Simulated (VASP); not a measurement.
# Mg3CO3 in VASP: further runs, part 2 of 2

VASP 6.6.1. Earlier steps stand in the parts before.

## 4. Single point, PBE, collinear spin

Input file INCAR:

```
SYSTEM = Mg3CO3
  PREC = Accurate
  ENCUT = 520
  EDIFF = 1E-6
  ISMEAR = 0
  SIGMA = 0.05
  LREAL = .FALSE.
  LASPH = .TRUE.
  NELM = 150
  ALGO = Normal
  ISIF = 2
  LWAVE = .FALSE.
  LCHARG = .FALSE.
  ISPIN = 2
  MAGMOM = 0 0 0 0 0 0 2
  LORBIT = 11
  LDIPOL = .TRUE.
  IDIPOL = 3
  DIPOL = 0.5 0.5 0.341
  GGA = PE
  NBANDS = 27
```

Input file KPOINTS:

```
regular mesh
0
G
  9 9 1
  0 0 0
```

Input file POSCAR:

```
Mg3CO3
1.0
    3.0085896345      0.0000000000      0.0000000000
   -1.5042948172      2.6055150530      0.0000000000
    0.0000000000      0.0000000000     23.0789991983
O Mg C
3 3 1
Direct
    0.3333333333      0.6666666667      0.1733177408
    0.0000000000      0.0000000000      0.2797566348
    0.6666666667      0.3333333333      0.3878522578
    0.6666666667      0.3333333333      0.2265371878
    0.3333333333      0.6666666667      0.3281901435
    0.0000000000      0.0000000000      0.4367173425
    0.4444444444     -0.4444444444      0.5550067006
```

Potentials or basis: VASP PAW PBE potentials, release 64 (O, Mg, C).

On the command line:

```bash
$ cat potpaw_PBE.64/O/POTCAR potpaw_PBE.64/Mg/POTCAR potpaw_PBE.64/C/POTCAR > POTCAR
$ mpirun -np 1 vasp_std > vasp.out
```

OUTCAR:

```text
SYSTEM = Mg3CO3
   PREC = Accurate
   ENCUT = 520
   EDIFF = 1E-6
   ISMEAR = 0
   LREAL = .FALSE.
   LASPH = .TRUE.
   NELM = 150
   ISIF = 2
   ISPIN = 2
   LORBIT = 11
   GGA = PE

 ion  position               nearest neighbor table
   1  0.333  0.667  0.173-   4 2.13   4 2.13   4 2.13
   2  0.000  0.000  0.280-   5 2.07   5 2.07   5 2.07   4 2.13   4 2.13   4 2.13
   3  0.667  0.333  0.388-   6 2.07   6 2.07   6 2.07   5 2.22   5 2.22   5 2.22
   4  0.667  0.333  0.227-   1 2.13   2 2.13   1 2.13   2 2.13   2 2.13   1 2.13   5 2.92   5 2.92
                             5 2.92
   5  0.333  0.667  0.328-   2 2.07   2 2.07   2 2.07   3 2.22   3 2.22   3 2.22   4 2.92   4 2.92
                             4 2.92   6 3.05   6 3.05   6 3.05
   6  0.000  0.000  0.437-   3 2.07   3 2.07   3 2.07   5 3.05   5 3.05   5 3.05
   7  0.444  0.556  0.555-

  LATTYP: Found a hexagonal cell.
 ALAT       =     3.0085896345
 C/A-ratio  =     7.6710359345

  Lattice vectors:

 A1 = (   3.0085896345,   0.0000000000,   0.0000000000)
 A2 = (  -1.5042948172,   2.6055150530,   0.0000000000)
 A3 = (   0.0000000000,   0.0000000000,  23.0789991983)

[... 1620 lines left out ...]
  external PRESSURE =     -22.4861757 kB  Pullay stress =       0.0000000 kB

 VOLUME and BASIS-vectors are now :
 -----------------------------------------------------------------------------
  energy-cutoff  :      520.00
  volume of cell :      180.91
      direct lattice vectors                 reciprocal lattice vectors
     3.008589634  0.000000000  0.000000000     0.332381654  0.191900638  0.000000000
    -1.504294817  2.605515053  0.000000000     0.000000000  0.383801275  0.000000000
     0.000000000  0.000000000 23.078999198     0.000000000  0.000000000  0.043329435

 POSITION                                       TOTAL-FORCE (eV/Angst)
 -----------------------------------------------------------------------------------
     -0.00000      1.73701      4.00000        -0.000085      0.000049      1.577962
      0.00000      0.00000      6.45650         0.000802     -0.000463      1.517903
      1.50429      0.86851      8.95124         0.019298     -0.011142      0.294588
      1.50429      0.86851      5.22825        -0.000112      0.000065     -2.993551
     -0.00000      1.73701      7.57430         0.000168     -0.000097     -0.105368
      0.00000      0.00000     10.07900        -0.002961      0.001709      1.096492
      0.50143      1.44751     12.80900        -0.017110      0.009879     -1.388027
 -----------------------------------------------------------------------------------
    total drift:                               -0.000296      0.000171      0.002779

  FREE ENERGIE OF THE ION-ELECTRON SYSTEM (eV)
  ---------------------------------------------------
  free  energy   TOTEN  =       -33.7331254079 eV

  energy  without entropy=      -33.7274085847  energy(sigma->0) =      -33.73026700

 vacuum level on the upper side and lower side of the slab         3.248         6.935

 total charge

# of ion       s       p       d       tot
------------------------------------------
    1        1.594   3.220   0.000   4.814
    2        1.547   3.554   0.000   5.101
    3        1.551   3.517   0.000   5.068
    4        0.151   0.167   0.069   0.387
    5        0.149   0.171   0.074   0.394
    6        0.166   0.146   0.050   0.361
    7        1.059   0.890   0.000   1.949
--------------------------------------------------
tot          6.216  11.666   0.192  18.074

 magnetization (x)

# of ion       s       p       d       tot
------------------------------------------
    1        0.000  -0.001   0.000  -0.001
    2       -0.000  -0.001   0.000  -0.001
    3       -0.002  -0.006   0.000  -0.007
    4        0.000  -0.000  -0.000   0.000
    5       -0.000  -0.000  -0.000  -0.000
    6       -0.007   0.001   0.002  -0.003
    7        0.017   0.363   0.000   0.380
--------------------------------------------------
tot          0.009   0.356   0.002   0.367
```

OSZICAR:

```text
N       E                     dE             d eps       ncg     rms          rms(c)
DAV:   1     0.181002212495E+03    0.18100E+03   -0.11280E+04  2708   0.829E+02
[... 42 lines left out ...]
DAV:  44    -0.337332146668E+02    0.11983E-04   -0.15736E-05  3106   0.219E-02    0.534E-02
DAV:  45    -0.337331808726E+02    0.33794E-04   -0.14547E-05  3082   0.200E-02    0.470E-02
DAV:  46    -0.337331552096E+02    0.25663E-04   -0.10667E-05  2698   0.160E-02    0.388E-02
DAV:  47    -0.337331453376E+02    0.98721E-05   -0.48131E-06  3095   0.950E-03    0.346E-02
DAV:  48    -0.337331344383E+02    0.10899E-04   -0.37116E-06  2381   0.804E-03    0.276E-02
DAV:  49    -0.337331247176E+02    0.97207E-05   -0.71521E-06  2773   0.107E-02    0.148E-02
DAV:  50    -0.337331254079E+02   -0.69027E-06   -0.96610E-07  2554   0.398E-03
   1 F= -.33733125E+02 E0= -.33730267E+02  d E =-.571682E-02  mag=     0.7605
```

Wall time 12 min (1 thread of Intel Xeon Platinum 8488C (Sapphire Rapids), shared host); peak memory 0.51 GiB.

What came out:

```yaml
Free_energy: -33.7331 eV
Largest_force: 2.994 eV/Å
Net_moment: 0.76 μB per cell
Site_moments: O -0.00, -0.01 (each value once); Mg +0.00, -0.00 (each value once); C +0.38 μB
Valence_electrons_inside_the_program's_atomic_spheres: O 4.81, 5.10, 5.07; Mg 0.39, 0.36 (each value once); C 1.95
```

Forces on the atoms (eV/Å):
```
O    0.000  0.000  1.578
O    0.001  0.000  1.518
O    0.019 -0.011  0.295
Mg   0.000  0.000 -2.994
Mg   0.000  0.000 -0.105
Mg  -0.003  0.002  1.096
C   -0.017  0.010 -1.388
```

Levels at points of the mesh, in eV from the Fermi level:
Spin up:
| k point | band 12 | band 13 | band 14 | band 15 | band 16 | band 17 | band 18 | band 19 |
| --- | --- | --- | --- | --- | --- | --- | --- | --- |
| (0.00, 0.00, 0.00) | -0.77 | 0.41 | 0.41 | 0.59 | 2.41 | 2.43 | 3.46 | 4.63 |
Spin down:
```
           k point  band 11  band 12  band 13  band 14  band 15  band 16  band 17  band 18
(0.00, 0.00, 0.00)    -1.95    -0.70     0.41     0.41     1.28     3.04     3.06     3.59
```

Caveat: a moment this small can come from the mesh or the smearing.

## 5. Summary

| cell | gap on the mesh (eV) | moment (μB) | largest force (eV/Å) |
| --- | --- | --- | --- |
| as given, atomic positions A | none | 1.26 | 8.58 |
| as given, atomic positions B | none | 0.77 | 3.03 |
| as given, atomic positions C | none | 0.76 | 2.99 |

Alike in all rows: task single point; level PBE; potentials or basis VASP PAW PBE potentials, release 64 (O, Mg, C); spin collinear; k mesh 9 × 9 × 1; cutoff (eV) 520; smearing gaussian 0.05 eV.

Caveats: a moment this small can come from the mesh or the smearing (at least some runs).

Absolute energies hang on the potentials; compare differences alone.
